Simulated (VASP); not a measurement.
Hf: relaxation of shape and atoms at fixed volume with PBE

Crystal: Hf.

```
CELL_PARAMETERS angstrom
3.23655 0.00000 0.00000
-1.61828 2.80293 0.00000
0.00000 0.00000 5.11787
ATOMIC_POSITIONS crystal
Hf 0.33333 0.66667 0.25000
Hf 0.66667 0.33333 0.75000
```

```
Program                : VASP 6.6.1
Task                   : relaxation of shape and atoms at fixed volume
Functional             : PBE
Potentials or basis    : VASP PAW PBE potentials, release 64 (Hf_pv)
Cutoff                 : 600 eV
k mesh                 : 15 × 15 × 8
Occupations            : gaussian, width 0.1 eV
Spin                   : no spin polarisation
Dipole correction      : no
Further INCAR settings : ALGO = Fast; EDIFF = 1e-07; IBRION = 2; EDIFFG = -0.01; NSW = 50; ISIF = 4
```

```yaml
Energy_gained_by_relaxing: 0.0 meV/atom
Ionic_steps: 2
Pressure_after_relaxing: -3.5 GPa
Band_gap_on_the_k_mesh: zero (bands 10 and 11 overlap by 1.59 eV)
```

Final structure:
```
CELL_PARAMETERS angstrom
3.23783 0.00000 0.00000
-1.61891 2.80404 0.00000
0.00000 0.00000 5.11384
ATOMIC_POSITIONS crystal
Hf 0.33333 0.66667 0.25000
Hf 0.66667 0.33333 0.75000
```

Levels at points of the mesh, in eV from the Fermi level:
| k point | band 8 | band 9 | band 10 | band 11 | band 12 | band 13 |
| --- | --- | --- | --- | --- | --- | --- |
| (0.00, 0.00, 0.00) | -3.61 | 0.52 | 1.15 | 1.15 | 1.43 | 1.94 |
| (0.00, 0.00, 0.50) | -5.35 | 0.15 | 0.15 | 1.04 | 1.04 | 1.04 |

It took 68 s on 1 thread of Intel(R) Xeon(R) 6975P-C (Granite Rapids) (shared host), peak memory 0.25 GiB.

Caveat: spin-orbit coupling is left out, which moves the levels of the heavy elements.
